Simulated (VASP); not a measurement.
**Fe: single point with PBEsol+U**

Fe:

```
Fe
1.0
    -1.43571    1.43571    1.43571
     1.43571   -1.43571    1.43571
     1.43571    1.43571   -1.43571
Fe
1
Cartesian
  0.0000 0.0000 0.0000
```

```
Program                : VASP 6.6.1
Task                   : single point
Functional             : PBEsol
Potentials or basis    : VASP PAW PBE potentials, release 64 (Fe)
Cutoff                 : 600 eV
k mesh                 : 14 × 14 × 14
Occupations            : fermi-dirac, width 0.003 eV
Spin                   : collinear spin, ferromagnetic start
Starting moments       : [4.0] μB
Hubbard terms          : Fe d U = 6.3 eV
Dipole correction      : no
Further INCAR settings : ALGO = Normal; EDIFF = 1e-06; NBANDS = 14
```

- Pressure: 11.8 GPa
- Net moment: 3.02 μB per cell
- Site moments: Fe +3.17 μB
- Valence electrons inside the program's atomic spheres: Fe 7.24

Levels at points of the mesh, in eV from the Fermi level:
Spin up:
| k point | band 4 | band 5 | band 6 | band 7 | band 8 | band 9 |
| --- | --- | --- | --- | --- | --- | --- |
| (0.00, 0.00, 0.00) | -6.01 | -4.81 | -4.81 | 24.11 | 24.11 | 24.11 |
| (0.50, 0.00, 0.00) | -4.68 | -3.55 | -0.05 | 4.79 | 17.46 | 18.15 |
| (0.50, 0.50, 0.50) | -3.78 | -3.78 | 8.99 | 8.99 | 8.99 | 11.54 |
Spin down:
```csv
k point,band 1,band 2,band 3,band 4,band 5,band 6,band 7
"(0.00, 0.00, 0.00)",-8.63,0.51,0.51,0.51,3.46,3.46,23.70
"(0.50, 0.00, 0.00)",-2.99,-0.79,0.02,3.06,3.45,3.76,8.73
"(0.50, 0.50, 0.50)",-1.44,-1.44,3.15,3.15,3.15,9.35,9.35
```

Eigenvalues of the final occupation matrices:
| site | spin | trace | eigenvalues |
| --- | --- | --- | --- |
| site 1 d | 1 | 4.77 | 0.95 0.95 0.95 0.96 0.96 |
| site 1 d | 2 | 1.45 | 0.18 0.18 0.36 0.36 0.36 |

Wall time 82 s on 1 thread of Intel Xeon 8481C (shared host), peak memory 0.16 GiB.

Caveat: the cell stands under pressure; the PAW data sets were made with another functional, which shifts forces and pressure a little; the U is typed as a test and isn't derived for this compound. The state reached can hang on the start; a lower one may exist.
